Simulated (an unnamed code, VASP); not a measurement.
**MgZnTe2: VASP beside the unnamed code**

```
Mg Zn Te
1.0
     4.43228    0.00000    0.00000
    -2.21614    3.83846    0.00000
     0.00000    0.00000    7.32996
Mg Zn Te
1 1 2
Direct
  0.33333 0.66667 0.00156
  0.66667 0.33333 0.50076
  0.33333 0.66667 0.38477
  0.66667 0.33333 0.86291
```

Alike in both runs: task single point; functional PBE; k mesh 6 × 6 × 2; occupations methfessel-paxton of order 1, width 0.001 eV; no spin polarisation.

|  | VASP | unnamed code |
| --- | --- | --- |
| version | VASP 6.6.1 | unnamed code |
| potentials or method | VASP PAW PBE potentials, release 64 (Mg, Zn, Te) | plane waves |
| plane-wave cutoff (eV) | 600 | 420 |
| valence electrons in the cell | 26 | 54 |

```tsv
	VASP	unnamed code	unnamed code less VASP
gap on the k mesh at the Fermi level (eV)	1.30	1.31	+0.005
pressure (GPa)	1.0	1.0	-0.03
rms of the force components (eV/Å)	0.019	0.015	-0.0039
```

Atom by atom the forces differ by 0.004 eV/Å (rms over components). With one functional, cell and mesh, what is left measures potentials, basis and numerics. VASP's potentials hold 26 valence electrons a cell and the unnamed code's 54, so a difference there can come from the potentials and not from the codes.

The k mesh is coarse, so the values compare programs but aren't converged. Spin-orbit coupling is off throughout.

Run times:

- unnamed code: 3.1 s of wall time on 4 threads of an Arm Neoverse N1, started by `dft run input.yaml --threads 4 --pin off --max-ram 3686MiB --backend cpu --events-out ev --progress --plain --runs-dir out`.

Each time is that of a single run on a shared host, so it is rough. A run may also have computed things that aren't shown. The unnamed code was a development build.
